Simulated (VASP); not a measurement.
# Ta3N4 in VASP: notebook, part 2 of 2

VASP 6.6.1. The steps go on from the part before.

**4. Single point, PBE, collinear spin, ferromagnetic start**

The input, INCAR:

```
SYSTEM = Ta3N4
ALGO = Normal ; EDIFF = 1E-7
ENCUT = 520 ; GGA = PE
ISIF = 2 ; ISMEAR = 0
ISPIN = 2 ; LASPH = .True.
LCHARG = .True. ; LELF = .True.
LMAXMIX = 4 ; LORBIT = 11
LREAL = .False. ; LVHAR = .True.
LWAVE = .False. ; MAGMOM = 1 1 1 0 0 0 0
NBANDS = 40 ; NELM = 150
PREC = Accurate ; SIGMA = 0.1
```

The input, KPOINTS:

```
k-points
0
Gamma
  4 4 4
  0 0 0
```

The input, POSCAR:

```
Ta3N4
1.0
    4.6114360600      0.0000000000      0.0000000000
    0.0000000000      4.6114360600      0.0000000000
    0.0000000000      0.0000000000      4.6114360600
Ta N
3 4
Direct
    0.0000000000      0.0000000000      0.5000000000
    0.5000000000      0.0000000000      0.0000000000
    0.0000000000      0.5000000000      0.0000000000
    0.7237776700      0.2762223300      0.2762223300
    0.2762223300      0.7237776700      0.2762223300
    0.2762223300      0.2762223300      0.7237776700
    0.7237776700      0.7237776700      0.7237776700
```

Potentials or basis: VASP PAW PBE potentials, release 64 (Ta_pv, N).

Started as:

```bash
cat potpaw_PBE.64/Ta_pv/POTCAR potpaw_PBE.64/N/POTCAR > POTCAR
mpirun -np 1 vasp_std > vasp.out
```

OUTCAR:

```text
SYSTEM = Ta3N4
   EDIFF = 1E-7
   ENCUT = 520
   GGA = PE
   ISIF = 2
   ISMEAR = 0
   ISPIN = 2
   LASPH = .True.
   LORBIT = 11
   LREAL = .False.
   NELM = 150
   PREC = Accurate

 ion  position               nearest neighbor table
   1  0.000  0.000  0.500-   4 2.08   5 2.08   6 2.08   7 2.08   2 3.26   3 3.26   2 3.26   3 3.26
                             3 3.26   3 3.26   2 3.26   2 3.26
   2  0.500  0.000  0.000-   4 2.08   5 2.08   6 2.08   7 2.08   1 3.26   3 3.26   1 3.26   3 3.26
                             1 3.26   3 3.26   1 3.26   3 3.26
   3  0.000  0.500  0.000-   4 2.08   5 2.08   6 2.08   7 2.08   1 3.26   2 3.26   1 3.26   1 3.26
                             2 3.26   1 3.26   2 3.26   2 3.26
   4  0.724  0.276  0.276-   1 2.08   2 2.08   3 2.08
   5  0.276  0.724  0.276-   1 2.08   2 2.08   3 2.08
   6  0.276  0.276  0.724-   1 2.08   2 2.08   3 2.08
   7  0.724  0.724  0.724-   1 2.08   2 2.08   3 2.08

  LATTYP: Found a simple cubic cell.
 ALAT       =     4.6114360600

  Lattice vectors:

 A1 = (   4.6114360600,   0.0000000000,   0.0000000000)
 A2 = (   0.0000000000,   4.6114360600,   0.0000000000)
 A3 = (   0.0000000000,   0.0000000000,   4.6114360600)

Analysis of symmetry for initial positions (statically):
=====================================================================
 Subroutine PRICEL returns:
 Original cell was already a primitive cell.

 Routine SETGRP: Setting up the symmetry group for a
 simple cubic supercell.

 Subroutine GETGRP returns: Found 24 space group operations
 (whereof 24 operations were pure point group operations)
 out of a pool of 48 trial point group operations.

The static configuration has the point symmetry T_d .

Analysis of symmetry for dynamics (positions and initial velocities):
=====================================================================
 Subroutine PRICEL returns:
 Original cell was already a primitive cell.

 Routine SETGRP: Setting up the symmetry group for a
 simple cubic supercell.

[... 178 lines left out ...]
      4     -30.5734      1.00000
      5     -30.5734      1.00000
      6     -30.5734      1.00000
[... 399 lines left out ...]
     37       9.2208      0.00000
     38       9.2208      0.00000
 Fermi energy:         4.8544444415

 spin component 2

 k-point     1 :       0.0000    0.0000    0.0000
  band No.  band energies     occupation
      1     -30.8206      1.00000
      2     -30.8206      1.00000
      3     -30.8206      1.00000
      4     -30.5733      1.00000
      5     -30.5733      1.00000
      6     -30.5733      1.00000
[... 399 lines left out ...]
     37       9.2208      0.00000
     38       9.2208      0.00000
 [bands above 38 left out]

------------------------ aborting loop because EDIFF is reached ----------------------------------------

  FORCE on cell =-STRESS in cart. coord.  units (eV):
  Direction    XX          YY          ZZ          XY          YZ          ZX
  --------------------------------------------------------------------------------------
  -------------------------------------------------------------------------------------
  Total       -6.4585664     -6.4585664     -6.4585664      0.0000000      0.0000000      0.0000000
  in kB     -105.5208152   -105.5208152   -105.5208152      0.0000000      0.0000000      0.0000000
  external PRESSURE =    -105.5208152 kB  Pullay stress =       0.0000000 kB

 VOLUME and BASIS-vectors are now :
 -----------------------------------------------------------------------------
  energy-cutoff  :      520.00
  volume of cell :       98.06
      direct lattice vectors                 reciprocal lattice vectors
     4.611436060  0.000000000  0.000000000     0.216852188  0.000000000  0.000000000
     0.000000000  4.611436060  0.000000000     0.000000000  0.216852188  0.000000000
     0.000000000  0.000000000  4.611436060     0.000000000  0.000000000  0.216852188

 POSITION                                       TOTAL-FORCE (eV/Angst)
 -----------------------------------------------------------------------------------
      0.00000      0.00000      2.30572         0.000000     -0.000000     -0.000000
      2.30572      0.00000      0.00000         0.000000     -0.000000     -0.000000
      0.00000      2.30572      0.00000        -0.000000     -0.000000     -0.000000
      3.33765      1.27378      1.27378         1.414791     -1.414791     -1.414791
      1.27378      3.33765      1.27378        -1.414791      1.414791     -1.414791
      1.27378      1.27378      3.33765        -1.414791     -1.414791      1.414791
      3.33765      3.33765      3.33765         1.414791      1.414791      1.414791
 -----------------------------------------------------------------------------------
    total drift:                                0.000000      0.000000      0.000000

  FREE ENERGIE OF THE ION-ELECTRON SYSTEM (eV)
  ---------------------------------------------------
  free  energy   TOTEN  =       -72.0141760037 eV

  energy  without entropy=      -72.0065984437  energy(sigma->0) =      -72.01038722

 total charge

# of ion       s       p       d       tot
------------------------------------------
    1        0.331   6.233   2.270   8.834
    2        0.331   6.233   2.270   8.834
    3        0.331   6.233   2.270   8.834
    4        1.280   2.390   0.000   3.669
    5        1.280   2.390   0.000   3.669
    6        1.280   2.390   0.000   3.669
    7        1.280   2.390   0.000   3.669
--------------------------------------------------
tot          6.111  28.257   6.810  41.178

 magnetization (x)

# of ion       s       p       d       tot
------------------------------------------
    1       -0.000   0.000   0.000   0.000
    2       -0.000   0.000   0.000   0.000
    3       -0.000   0.000   0.000   0.000
    4        0.000   0.000   0.000   0.000
    5        0.000   0.000   0.000   0.000
    6        0.000   0.000   0.000   0.000
    7        0.000   0.000   0.000   0.000
--------------------------------------------------
tot         -0.000   0.000   0.000   0.000
```

OSZICAR:

```text
N       E                     dE             d eps       ncg     rms          rms(c)
DAV:   1     0.465100259371E+03    0.46510E+03   -0.28572E+04  1608   0.133E+03
DAV:   2    -0.539676809793E+02   -0.51907E+03   -0.49790E+03  1848   0.396E+02
DAV:   3    -0.847972334943E+02   -0.30830E+02   -0.30365E+02  1896   0.943E+01
DAV:   4    -0.853046591543E+02   -0.50743E+00   -0.50552E+00  2000   0.128E+01
DAV:   5    -0.853124399480E+02   -0.77808E-02   -0.77768E-02  1928   0.139E+00    0.411E+01
DAV:   6    -0.740604952634E+02    0.11252E+02   -0.79738E+01  1976   0.412E+01    0.165E+01
DAV:   7    -0.721000922466E+02    0.19604E+01   -0.92688E+00  1832   0.147E+01    0.127E+01
DAV:   8    -0.720101649634E+02    0.89927E-01   -0.14973E+00  1864   0.647E+00    0.183E+00
DAV:   9    -0.720150082542E+02   -0.48433E-02   -0.71026E-02  1880   0.125E+00    0.696E-01
DAV:  10    -0.720145421848E+02    0.46607E-03   -0.45510E-03  1976   0.324E-01    0.415E-01
DAV:  11    -0.720141213698E+02    0.42082E-03   -0.30879E-03  1808   0.261E-01    0.994E-02
DAV:  12    -0.720141715963E+02   -0.50226E-04   -0.22909E-04  1976   0.775E-02    0.349E-02
DAV:  13    -0.720141789742E+02   -0.73779E-05   -0.21926E-05  1840   0.266E-02    0.159E-02
DAV:  14    -0.720141769272E+02    0.20469E-05   -0.61331E-06  1952   0.131E-02    0.644E-03
DAV:  15    -0.720141759324E+02    0.99484E-06   -0.86989E-07  1840   0.505E-03    0.205E-03
DAV:  16    -0.720141760037E+02   -0.71322E-07   -0.11942E-07  1408   0.183E-03
   1 F= -.72014176E+02 E0= -.72010387E+02  d E =-.757756E-02  mag=     0.0001
```

stdout:

```text
POSCAR found type information on POSCAR TaN
 POSCAR found :  2 types and       7 ions
 scaLAPACK will be used
 LDA part: xc-table for (Slater+PW92), standard interpolation
 POSCAR, INCAR and KPOINTS ok, starting setup
 FFT: planning ... GRIDC
 FFT: planning ... GRID_SOFT
 FFT: planning ... GRID
 WAVECAR not read
 entering main loop
```

Wall time 55 s (1 thread of Intel Xeon Platinum 8488C (Sapphire Rapids), shared host); peak memory 0.26 GiB.

What came out:

```
Free energy                                           : -72.0142 eV
Pressure                                              : -10.6 GPa
Largest force                                         : 2.450 eV/Å
Net moment                                            : 0.00 μB per cell
Valence electrons inside the program's atomic spheres : Ta 8.83; N 3.67
```

Forces in eV/Å, atoms in the order of the input:
```
Ta   0.000  0.000  0.000
Ta   0.000  0.000  0.000
Ta   0.000  0.000  0.000
N    1.415 -1.415 -1.415
N   -1.415  1.415 -1.415
N   -1.415 -1.415  1.415
N    1.415  1.415  1.415
```

Levels at points of the mesh, in eV from the Fermi level:
Spin up:
```tsv
k point	band 23	band 24	band 25	band 26	band 27	band 28	band 29	band 30
(0.00, 0.00, 0.00)	-2.82	-2.82	-2.82	-0.02	0.01	0.01	0.01	1.39
(0.50, 0.00, 0.00)	-3.52	-2.62	-2.62	-0.51	-0.51	-0.43	-0.30	1.57
(0.50, 0.50, 0.00)	-3.82	-3.03	-3.03	0.30	0.30	0.55	1.11	1.53
(0.50, 0.50, 0.50)	-3.45	-3.45	-3.45	0.99	2.01	2.01	2.01	2.20
```
Spin down:
| k point | band 24 | band 25 | band 26 | band 27 | band 28 | band 29 |
| --- | --- | --- | --- | --- | --- | --- |
| (0.00, 0.00, 0.00) | -2.82 | -2.82 | -0.02 | 0.01 | 0.01 | 0.01 |
| (0.50, 0.00, 0.00) | -2.62 | -2.62 | -0.51 | -0.51 | -0.43 | -0.30 |
| (0.50, 0.50, 0.00) | -3.03 | -3.03 | 0.30 | 0.30 | 0.55 | 1.11 |
| (0.50, 0.50, 0.50) | -3.45 | -3.45 | 0.99 | 2.01 | 2.01 | 2.01 |

Caveat: spin-orbit coupling is left out, which moves the levels of the heavy elements; forces of over 1 eV/Å act on the atoms, so gaps and moduli don't describe the material at rest.

**5. Single point, PBE, collinear spin, ferromagnetic start**

This run uses another cell than the first one, of 14.69 Å³/atom, 1.049 times its volume.

The input, INCAR:

```
SYSTEM = Ta3N4
  PREC = Accurate
  ENCUT = 520
  EDIFF = 1E-7
  ISMEAR = 0
  SIGMA = 0.1
  LREAL = .False.
  LASPH = .True.
  NELM = 150
  ALGO = Normal
  ISIF = 2
  LWAVE = .False.
  LCHARG = .False.
  ISPIN = 2
  MAGMOM = 1 1 1 0 0 0 0
  LORBIT = 11
  LMAXMIX = 4
  GGA = PE
  NBANDS = 40
```

The input, KPOINTS:

```
Automatic mesh
0
Gamma
  4 4 4
  0 0 0
```

The input, POSCAR:

```
Ta3N4
1.0
    4.6853853205      0.0000000000      0.0000000000
    0.0000000000      4.6853853205      0.0000000000
    0.0000000000      0.0000000000      4.6853853205
Ta N
3 4
Direct
    0.0000000000      0.0000000000      0.5000000000
    0.5000000000      0.0000000000      0.0000000000
    0.0000000000      0.5000000000      0.0000000000
    0.7571394050      0.2428605950      0.2428605950
    0.2428605950      0.7571394050      0.2428605950
    0.2428605950      0.2428605950      0.7571394050
    0.7571394050      0.7571394050      0.7571394050
```

Started as:

```bash
cat potpaw_PBE.64/Ta_pv/POTCAR potpaw_PBE.64/N/POTCAR > POTCAR
mpirun -np 1 vasp_std > vasp.out
```

Run time: 66 s. Hardware: 1 thread of Intel Xeon Platinum 8488C (Sapphire Rapids), shared host; peak memory 0.26 GiB.

It converged, with:

```yaml
Free_energy: -73.1479 eV
Pressure: 0.8 GPa
Largest_force: 0.037 eV/Å
Net_moment: 0.49 μB per cell
Site_moments: Ta +0.09; N +0.00 μB
Valence_electrons_inside_the_program's_atomic_spheres: Ta 8.97; N 3.75
```

Forces in eV/Å, atoms in the order of the input:
```
Ta   0.000  0.000  0.000
Ta   0.000  0.000  0.000
Ta   0.000  0.000  0.000
N   -0.021  0.021  0.021
N    0.021 -0.021  0.021
N    0.021  0.021 -0.021
N   -0.021 -0.021 -0.021
```

Levels at points of the mesh, in eV from the Fermi level:
Spin up:
```tsv
k point	band 24	band 25	band 26	band 27	band 28	band 29	band 30	band 31
(0.00, 0.00, 0.00)	-2.70	-2.70	-0.75	-0.75	-0.75	0.76	1.48	1.48
(0.50, 0.00, 0.00)	-2.87	-2.87	-0.60	-0.27	-0.27	0.45	0.66	1.64
(0.50, 0.50, 0.00)	-3.78	-3.78	0.28	0.63	0.63	1.16	1.78	1.84
(0.50, 0.50, 0.50)	-3.91	-3.91	1.31	1.31	1.31	1.69	1.69	1.69
```
Spin down:
| k point | band 22 | band 23 | band 24 | band 25 | band 26 | band 27 | band 28 | band 29 |
| --- | --- | --- | --- | --- | --- | --- | --- | --- |
| (0.00, 0.00, 0.00) | -3.79 | -2.66 | -2.66 | -2.66 | -0.60 | -0.60 | -0.60 | 0.90 |
| (0.50, 0.00, 0.00) | -4.59 | -4.46 | -2.83 | -2.83 | -0.47 | -0.13 | -0.13 | 0.54 |
| (0.50, 0.50, 0.00) | -4.70 | -4.51 | -3.74 | -3.74 | 0.39 | 0.72 | 0.72 | 1.27 |
| (0.50, 0.50, 0.50) | -4.69 | -3.87 | -3.87 | -3.87 | 1.40 | 1.40 | 1.40 | 1.79 |

Caveat: spin-orbit coupling is left out, which moves the levels of the heavy elements.

**6. Single point, PBE**

This run uses another cell than the first one, of 14.74 Å³/atom, 1.052 times its volume.

The input, INCAR:

```
PREC = Accurate
ENCUT = 520
EDIFF = 1E-7
ISMEAR = 0
SIGMA = 0.2
LREAL = False
LASPH = True
NELM = 60
ALGO = Normal
ISIF = 2
LWAVE = False
LCHARG = True
GGA = PE
LELF = True
LVHAR = True
NBANDS = 36
```

The input, KPOINTS:

```
regular mesh
0
Gamma
  6 6 6
```

The input, POSCAR:

```
Ta3N4
1.0
    4.6897548585     -0.0001610922     -0.0002888999
   -0.0001543953      4.6897631284      0.0004048809
   -0.0002836331      0.0004069180      4.6897967594
Ta N
3 4
Direct
    0.0000494562      0.9999771054      0.5000400523
    0.4999411661      0.9999736030     -0.0000264705
    0.0000480571      0.5000141478     -0.0000251046
    0.7581337512      0.2418416190      0.2418450490
    0.2418750625      0.7581023721      0.2419435489
    0.2418886092      0.2419592212      0.7580918927
    0.7580638976      0.7581319316      0.7581310322
```

Potentials or basis: VASP PAW PBE potentials, release 64 (Ta_pv, N).

Started as:

```bash
cat potpaw_PBE.64/Ta_pv/POTCAR potpaw_PBE.64/N/POTCAR > POTCAR
mpirun -np 1 vasp_std > vasp.out
```

OUTCAR:

```text
PREC = Accurate
   ENCUT = 520
   EDIFF = 1E-7
   ISMEAR = 0
   LREAL = False
   LASPH = True
   NELM = 60
   ISIF = 2
   GGA = PE

 ion  position               nearest neighbor table
   1  0.000  1.000  0.500-   6 2.01   5 2.01   7 2.01   4 2.01   2 3.32   3 3.32   3 3.32   2 3.32
                             3 3.32   2 3.32   2 3.32   3 3.32
   2  0.500  1.000  1.000-   6 2.01   5 2.01   7 2.01   4 2.01   1 3.32   3 3.32   3 3.32   1 3.32
                             3 3.32   1 3.32   3 3.32   1 3.32
   3  0.000  0.500  1.000-   6 2.01   5 2.01   7 2.01   4 2.01   1 3.32   2 3.32   2 3.32   1 3.32
                             1 3.32   2 3.32   2 3.32   1 3.32
[... 1154 lines left out ...]
  Total        0.3807821      0.3806697      0.3804197     -0.0022107      0.0008604      0.0018107
  in kB        5.9146913      5.9129452      5.9090609     -0.0343395      0.0133645      0.0281250
  external PRESSURE =       5.9122325 kB  Pullay stress =       0.0000000 kB

 VOLUME and BASIS-vectors are now :
 -----------------------------------------------------------------------------
  energy-cutoff  :      520.00
  volume of cell :      103.15
      direct lattice vectors                 reciprocal lattice vectors
     4.689754858 -0.000161092 -0.000288900     0.213230763  0.000007019  0.000012895
    -0.000154395  4.689763128  0.000404881     0.000007323  0.213230387 -0.000018501
    -0.000283633  0.000406918  4.689796759     0.000013135 -0.000018408  0.213228859

 POSITION                                       TOTAL-FORCE (eV/Angst)
 -----------------------------------------------------------------------------------
     -0.00006      4.68986      2.34549        -0.001432      0.000042     -0.001864
      2.34416      4.68997      4.68993         0.002506      0.000268      0.001208
     -0.00014      2.34535      4.68988        -0.001568     -0.000163      0.001217
      3.55536      1.13416      1.13408        -0.023316      0.023413      0.023157
      1.13415      3.55538      1.13490         0.023592     -0.023538      0.023550
      1.13415      1.13500      3.55532         0.023585      0.023418     -0.023691
      3.55480      3.55565      3.55557        -0.023368     -0.023439     -0.023577
 -----------------------------------------------------------------------------------
    total drift:                                0.000004     -0.000004      0.000005

  FREE ENERGIE OF THE ION-ELECTRON SYSTEM (eV)
  ---------------------------------------------------
  free  energy   TOTEN  =       -73.2707992587 eV

  energy  without entropy=      -73.1868620365  energy(sigma->0) =      -73.22883065
```

stdout:

```text
POSCAR found type information on POSCAR TaN
 POSCAR found :  2 types and       7 ions
 scaLAPACK will be used
 LDA part: xc-table for (Slater+PW92), standard interpolation
 POSCAR, INCAR and KPOINTS ok, starting setup
 FFT: planning ... GRIDC
 FFT: planning ... GRID_SOFT
 FFT: planning ... GRID
 WAVECAR not read
 entering main loop
```

Wall time 3 min (1 thread of Intel Xeon Platinum 8488C (Sapphire Rapids), shared host); peak memory 0.43 GiB.

What came out:

```yaml
Free_energy: -73.2708 eV
Pressure: 0.6 GPa
Largest_force: 0.041 eV/Å
```

Forces in eV/Å, atoms in the order of the input:
```
Ta  -0.001  0.000 -0.002
Ta   0.003  0.000  0.001
Ta  -0.002  0.000  0.001
N   -0.023  0.023  0.023
N    0.024 -0.024  0.024
N    0.024  0.023 -0.024
N   -0.023 -0.023 -0.024
```

Caveat: spin-orbit coupling is left out, which moves the levels of the heavy elements.

**7. Overview**

| spin | cell | k mesh | smearing | gap on the mesh (eV) | pressure (GPa) | moment (μB) | largest force (eV/Å) |
| --- | --- | --- | --- | --- | --- | --- | --- |
| off | a = 4.611 Å, 7 atoms | 4 × 4 × 4 | gaussian 0.1 eV | none | -10.6 | - | 2.45 |
| off | a = 4.687 Å, 7 atoms | 6 × 6 × 6 | gaussian 0.2 eV | none | 0.6 | - | 0.01 |
| collinear, ferromagnetic start | a = 4.611 Å, 7 atoms | 4 × 4 × 4 | gaussian 0.1 eV | none | -10.6 | 0.00 | 2.45 |
| collinear, ferromagnetic start | a = 4.685 Å, 7 atoms | 4 × 4 × 4 | gaussian 0.1 eV | none | 0.8 | 0.49 | 0.04 |
| off | a = 4.690 Å, 7 atoms | 6 × 6 × 6 | gaussian 0.2 eV | none | 0.6 | - | 0.04 |

Alike in all rows: task single point; level PBE; potentials or basis VASP PAW PBE potentials, release 64 (Ta_pv, N); cutoff (eV) 520.

Caveats: spin-orbit coupling is left out, which moves the levels of the heavy elements; forces of over 1 eV/Å act on the atoms, so gaps and moduli don't describe the material at rest (some runs).

Absolute energies hang on the potentials; compare differences alone.
